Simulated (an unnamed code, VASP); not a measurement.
**MgO2: VASP beside the unnamed code**

The input POSCAR:

```
MgO2
1.0
    1.5784800837      0.9113359012      3.4619470643
   -1.5784800837      0.9113359012      3.4619470643
    0.0000000000     -1.8226718024      3.4619470643
Mg O
1 2
Direct
    0.0000000000      0.0000000000      0.0000000000
    0.4291204725      0.4291204725      0.4291204725
    0.5708795275      0.5708795275      0.5708795275
```

Contents of INCAR.step1:

```
SYSTEM = MgO2
PREC = Accurate ; ENCUT = 520
ISMEAR = 0 ; SIGMA = 0.05
LREAL = .FALSE. ; LASPH = .TRUE.
NELM = 60 ; NBANDS = 14
GGA = PE ; ALGO = Normal
EDIFF = 1E-4 ; LWAVE = .TRUE.
LCHARG = .FALSE.
```

Contents of INCAR.step2:

```
SYSTEM = MgO2
PREC = Accurate ; ENCUT = 520
EDIFF = 1E-7 ; ISMEAR = 0
SIGMA = 0.05 ; LREAL = .FALSE.
LASPH = .TRUE. ; NELM = 60
ALGO = Normal ; ISIF = 2
LWAVE = .FALSE. ; LCHARG = .FALSE.
METAGGA = R2SCAN ; LMIXTAU = .TRUE.
NBANDS = 14 ; ISTART = 1
```

KPOINTS

```
regular mesh
0
G
  12 12 12
  0 0 0
```

Input for the unnamed code:

```yaml
crystal:
  lattice:
    - [1.5784800837, 0.9113359012, 3.4619470643]
    - [-1.5784800837, 0.9113359012, 3.4619470643]
    - [0.0, -1.8226718024, 3.4619470643]
  atoms:
    - { symbol: Mg, position: [0.0, 0.0, 0.0] }
    - { symbol: O, position: [0.4291204725, 0.4291204725, 0.4291204725] }
    - { symbol: O, position: [0.5708795275, 0.5708795275, 0.5708795275] }
basis:
  ecutwfc: 500
kpoints:
  mp_grid: { grid: [12, 12, 12] }
hamiltonian:
  xc: r2scan
scf:
  occupations: { method: gaussian, width: 0.05 }
output:
  forces: true
  stress: true
  eigenvalues: true
```

Alike in both runs: task single point; functional r2SCAN; k mesh 12 × 12 × 12; occupations gaussian, width 0.05 eV; no spin polarisation.

```csv
,VASP,unnamed code
version,VASP 6.6.1,unnamed code
potentials or method,"VASP PAW PBE potentials, release 64 (Mg, O)","scalar-relativistic, plane waves, PAW"
plane-wave cutoff (eV),520,500
valence electrons in the cell,14,22
```

VASP gave:

| Property | Result |
| --- | --- |
| gap on the k mesh at the Fermi level (eV) | 3.13 |
| least direct gap on the mesh (eV) | 3.13 |
| pressure (GPa) | -0.3 |
| traceless stress, the component that is largest in VASP (GPa) | 1.64 |
| rms of the force components (eV/Å) | 0.138 |

Problem. Estimate the unnamed code's values.

Solution. gap on the k mesh at the Fermi level (eV): 3.16; least direct gap on the mesh (eV): 3.16; pressure (GPa): 0.0; traceless stress, the component that is largest in VASP (GPa): 0.01; rms of the force components (eV/Å): 0.001.

VASP's potentials were made for PBE, not for r2SCAN. Atom by atom the forces differ by 0.138 eV/Å (rms over components). VASP's potentials hold 14 valence electrons a cell and the unnamed code's 22, so a difference there can come from the potentials and not from the codes.

Cost of the runs:

- unnamed code: 3.2 s of wall time on 1 thread of an AMD EPYC 9R45 (Zen 5), started by `dft run input.yaml --threads 1 --pin off --max-ram 2560MiB --backend cpu --events-out ev --progress --plain --runs-dir out`.

Each time is that of a single run on a shared host, so it is rough. A run may also have computed things that aren't shown. The unnamed code was a development build.
